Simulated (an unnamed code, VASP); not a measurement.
# Rh in VASP and in the unnamed code

```xyz
1
Lattice="0.0000 1.9158 1.9158 1.9016 0.0143 1.9016 1.9016 1.9016 0.0143" Properties=species:S:1:pos:R:3 pbc="T T T"
Rh    0.0000    0.0000    0.0000
```

Change from the starting cell: strain +0.0150 x Voigt [0, 0, 0, 1, 0, 0], atoms carried along.

Alike in both runs: task single point; functional PBE; k mesh 22 × 22 × 22; occupations gaussian, width 0.15 eV; no spin polarisation.

|  | VASP | unnamed code |
| --- | --- | --- |
| version | VASP 6.6.1 | unnamed code |
| potentials or method | VASP PAW PBE potentials, release 64 (Rh_pv) | scalar-relativistic, plane waves, PAW |
| plane-wave cutoff (eV) | 520 | 420 |
| valence electrons in the cell | 15 | 17 |

```csv
,VASP,unnamed code,unnamed code less VASP
gap on the k mesh at the Fermi level (eV),none,none,-
pressure (GPa),5.9,5.9,-0.01
"traceless stress, the component that is largest in VASP (GPa)",-3.06,-3.06,+0.001
```

A gap of «none» marks a metal or a gap that the smearing closes. VASP's potentials hold 15 valence electrons a cell and the unnamed code's 17, so a difference there can come from the potentials and not from the codes.
